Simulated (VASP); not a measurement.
# MgS (F-43m) in VASP: notebook

Runs on MgS. Level: LDA. Tasks: single point.

Program: VASP 6.6.1. These are calculated values, not measurements. Logs are shortened: lines on timing, memory, paths and dates and some standing lists are left out, and cuts for length are marked.

## (1) The cell of the first run

It takes space group F-43m (No. 216, cubic). The conventional cell has a = 5.538 Å, b = 5.538 Å, c = 5.538 Å, α = 90.00°, β = 90.00°, γ = 90.00°. Within 3.2 Å of Mg (site symmetry -43m) lie 4 S at 2.40 Å. Within 3.2 Å of S (site symmetry -43m) lie 4 Mg at 2.40 Å.

## (2) Single point, LDA

The input, INCAR:

```
SYSTEM = MgS
  PREC = Accurate
  ENCUT = 600
  EDIFF = 1E-6
  ISMEAR = 0
  SIGMA = 0.01
  LREAL = .FALSE.
  LASPH = .TRUE.
  NELM = 120
  ALGO = Normal
  ISIF = 2
  LWAVE = .FALSE.
  LCHARG = .FALSE.
  NBANDS = 11
  GGA_COMPAT = .FALSE.
```

The input, KPOINTS:

```
Automatic mesh
0
G
  6 6 6
  0 0 0
```

The input, POSCAR:

```
MgS
1.0
    0.0000000000      2.7689601505      2.7689601505
    2.7689601505      0.0000000000      2.7689601505
    2.7689601505      2.7689601505      0.0000000000
Mg S
1 1
Direct
    0.0000000000      0.0000000000      0.0000000000
    0.2500000000      0.2500000000      0.2500000000
```

Potentials or basis: VASP PAW LDA potentials, release 64 (Mg, S).

Run with:

```bash
$ cat potpaw_LDA.64/Mg/POTCAR potpaw_LDA.64/S/POTCAR > POTCAR
$ mpirun -np 1 vasp_std > vasp.out
```

OUTCAR:

```text
SYSTEM = MgS
   PREC = Accurate
   ENCUT = 600
   EDIFF = 1E-6
   ISMEAR = 0
   LREAL = .FALSE.
   LASPH = .TRUE.
   NELM = 120
   ISIF = 2

 ion  position               nearest neighbor table
   1  0.000  0.000  0.000-   2 2.40   2 2.40   2 2.40   2 2.40
   2  0.250  0.250  0.250-   1 2.40   1 2.40   1 2.40   1 2.40

  LATTYP: Found a face centered cubic cell.
 ALAT       =     5.5379203010

  Lattice vectors:

 A1 = (   0.0000000000,   2.7689601505,   2.7689601505)
 A2 = (   2.7689601505,   0.0000000000,   2.7689601505)
 A3 = (   2.7689601505,   2.7689601505,   0.0000000000)

Analysis of symmetry for initial positions (statically):
=====================================================================
 Subroutine PRICEL returns:
 Original cell was already a primitive cell.

 Routine SETGRP: Setting up the symmetry group for a
 face centered cubic supercell.

 Subroutine GETGRP returns: Found 24 space group operations
 (whereof 24 operations were pure point group operations)
 out of a pool of 48 trial point group operations.

The static configuration has the point symmetry T_d .

Analysis of symmetry for dynamics (positions and initial velocities):
=====================================================================
 Subroutine PRICEL returns:
 Original cell was already a primitive cell.

 Routine SETGRP: Setting up the symmetry group for a
 face centered cubic supercell.

 Subroutine GETGRP returns: Found 24 space group operations
 (whereof 24 operations were pure point group operations)
 out of a pool of 48 trial point group operations.

The dynamic configuration has the point symmetry T_d .

 Subroutine INISYM returns: Found 24 space group operations
 (whereof 24 operations are pure point group operations),
 and found     1 'primitive' translations

----------------------------------------------------------------------------------------

                                     Primitive cell

  volume of cell :      42.4600

  direct lattice vectors                    reciprocal lattice vectors
     0.000000000  2.768960150  2.768960150    -0.180573202  0.180573202  0.180573202
     2.768960150  0.000000000  2.768960150     0.180573202 -0.180573202  0.180573202
     2.768960150  2.768960150  0.000000000     0.180573202  0.180573202 -0.180573202

  length of vectors
     3.915900999  3.915900999  3.915900999     0.312761960  0.312761960  0.312761960

  position of ions in fractional coordinates (direct lattice)
     0.000000000  0.000000000  0.000000000
     0.250000000  0.250000000  0.250000000

  ion indices of the primitive-cell ions
   primitive index   ion index
[... 74 lines left out ...]
   TEBEG  =    0.0;   TEEND  =   0.0 temperature during run
   PSTRESS=    0.0 pullay stress
   NELECT =       8.0000    total number of electrons
   NUPDOWN=      -1.0000    fix difference up-down
   EMIN   =  10.00;   EMAX   =-10.00  energy-range for DOS
   EFERMI =   0.00;   METHOD = LEGACY
   ISMEAR =     0;   SIGMA  =   0.01  broadening in eV -4-tet -1-fermi 0-gaus
   EFERMI_NEDOS =   21; number of points for ismear=-14 and -15
   IALGO  =     38    algorithm
   IMIX   =      4    mixing-type and parameters
     AMIX     =   0.40;   BMIX     =  1.00
     AMIX_MAG =   1.60;   BMIX_MAG =  1.00
  volume/ion in A,a.u.               =      21.23       143.27
  Fermi-wavevector in a.u.,A,eV,Ry     =   0.938523  1.773551 11.984350  0.880825
  Thomas-Fermi vector in A             =   2.065743
   LORBIT       =      0    0 simple, 1 ext, 2 COOP (PROOUT), +10 PAW based schemes
   GGA     = CA    functional components
   LHFCALC =     F    Hartree Fock is set to
   AEXX    =    0.0000 exact exchange contribution
   IVDW    =     0    specifies the selected vdW correction
   LEPSILON=     F    determine dielectric tensor
   LRPA    =     F    only Hartree local field effects (RPA)
 non-spin polarized calculation
 Gauss-broadening in eV      SIGMA  =   0.01
  energy-cutoff  :      600.00
  volume of cell :       42.46
 maximum number of plane-waves:      1435
   NGX = 15   NGY = 15   NGZ = 15

 number of electron       7.9999999 magnetization

 Free energy of the ion-electron system (eV)
  ---------------------------------------------------
  ext. energy  EPLUGINS =         0.00000000
  ---------------------------------------------------
  free energy    TOTEN  =        -9.38788340 eV

  energy without entropy =       -9.38788340  energy(sigma->0) =       -9.38788340

 E-fermi :   1.3761     XC(G=0):  -9.0161

 val. band max:        1.3288670786   @ k =   0.0000   0.0000   0.0000
 cond. band min:       4.8611303297   @ k =   0.0000   0.0000   0.0000
 fundamental gap:      3.5322632511
 Fermi energy:         1.3760536100

 k-point     1 :       0.0000    0.0000    0.0000
  band No.  band energies     occupation
      1     -10.1406      2.00000
      2       1.3289      2.00000
      3       1.3289      2.00000
      4       1.3289      2.00000
      5       4.8611      0.00000
      6       9.2638      0.00000
      7       9.2638      0.00000
      8       9.2638      0.00000
      9      12.2056      0.00000
     10      12.2056      0.00000
     11      15.2309      0.00000
[... 197 lines left out ...]
 k-point    16 :      -0.3333    0.5000    0.1667
  band No.  band energies     occupation
      1      -9.0609      2.00000
      2      -1.4096      2.00000
      3      -0.4054      2.00000
      4      -0.0851      2.00000
      5       6.1190      0.00000
      6       8.1522      0.00000
      7      10.8077      0.00000
      8      10.9124      0.00000
      9      14.1420      0.00000
     10      15.4271      0.00000
     11      15.4789      0.00000

------------------------ aborting loop because EDIFF is reached ----------------------------------------

  FORCE on cell =-STRESS in cart. coord.  units (eV):
  Direction    XX          YY          ZZ          XY          YZ          ZX
  --------------------------------------------------------------------------------------
  -------------------------------------------------------------------------------------
  Total        0.4387103      0.4387103      0.4387103      0.0000000      0.0000000      0.0000000
  in kB       16.5542041     16.5542041     16.5542041      0.0000000      0.0000000      0.0000000
  external PRESSURE =      16.5542041 kB  Pullay stress =       0.0000000 kB

 VOLUME and BASIS-vectors are now :
 -----------------------------------------------------------------------------
  energy-cutoff  :      600.00
  volume of cell :       42.46
      direct lattice vectors                 reciprocal lattice vectors
     0.000000000  2.768960150  2.768960150    -0.180573202  0.180573202  0.180573202
     2.768960150  0.000000000  2.768960150     0.180573202 -0.180573202  0.180573202
     2.768960150  2.768960150  0.000000000     0.180573202  0.180573202 -0.180573202

 POSITION                                       TOTAL-FORCE (eV/Angst)
 -----------------------------------------------------------------------------------
      0.00000      0.00000      0.00000        -0.000000     -0.000000     -0.000000
      1.38448      1.38448      1.38448         0.000000      0.000000      0.000000
 -----------------------------------------------------------------------------------
    total drift:                               -0.000000     -0.000000      0.000000

  FREE ENERGIE OF THE ION-ELECTRON SYSTEM (eV)
  ---------------------------------------------------
  free  energy   TOTEN  =        -9.3878833964 eV

  energy  without entropy=       -9.3878833964  energy(sigma->0) =       -9.38788340
```

stdout:

```text
POSCAR found type information on POSCAR MgS
 POSCAR found :  2 types and       2 ions
 scaLAPACK will be used
 LDA part: xc-table for (Slater(with rela. corr.)+CA(PZ))
 , standard interpolation
 POSCAR, INCAR and KPOINTS ok, starting setup
 FFT: planning ... GRIDC
 FFT: planning ... GRID_SOFT
 FFT: planning ... GRID
 WAVECAR not read
 entering main loop
```

It took 7 s on 1 thread of Intel Xeon 8481C, shared host; peak memory 0.15 GiB.

Results:

- Free energy: -9.3879 eV
- Pressure: 1.7 GPa
- Band gap on the k mesh: 3.53 eV

A k mesh can miss the band edges.

## (3) Single point, LDA

The input, INCAR:

```
SYSTEM = MgS
PREC = Accurate
ENCUT = 600
EDIFF = 1E-6
ISMEAR = 0
SIGMA = 0.01
LREAL = .False.
LASPH = .True.
NELM = 120
ALGO = Normal
ISIF = 2
LWAVE = .False.
LCHARG = .True.
GGA = CA
LELF = .True.
LVHAR = .True.
NBANDS = 11
GGA_COMPAT = .False.
```

The input, KPOINTS:

```
Automatic mesh
0
Gamma
  6 6 6
  0 0 0
```

POSCAR is that of step 2.

Potentials or basis: VASP PAW LDA potentials, release 64 (Mg, S).

Run with:

```bash
$ cat potpaw_LDA.64/Mg/POTCAR potpaw_LDA.64/S/POTCAR > POTCAR
$ mpirun -np 1 vasp_std > vasp.out
```

Run time: 7.8 s. Hardware: 1 thread of Intel Xeon 8481C, shared host; peak memory 0.15 GiB.

It converged, with:

| Item | Value |
| --- | --- |
| Free energy | -9.3879 eV |
| Pressure | 1.7 GPa |
| Band gap on the k mesh | 3.53 eV |

Levels at points of the mesh, in eV from the valence-band top:
| k point | band 1 | band 2 | band 3 | band 4 | band 5 | band 6 | band 7 | band 8 |
| --- | --- | --- | --- | --- | --- | --- | --- | --- |
| (0.00, 0.00, 0.00) | -11.47 | 0.00 | 0.00 | 0.00 | 3.53 | 7.93 | 7.93 | 7.93 |
| (0.50, 0.00, 0.00) | -10.66 | -3.45 | -0.35 | -0.35 | 5.11 | 7.55 | 7.55 | 8.69 |
| (0.50, 0.50, 0.00) | -10.40 | -3.08 | -1.14 | -1.14 | 3.60 | 5.51 | 11.54 | 12.55 |

A k mesh can miss the band edges.
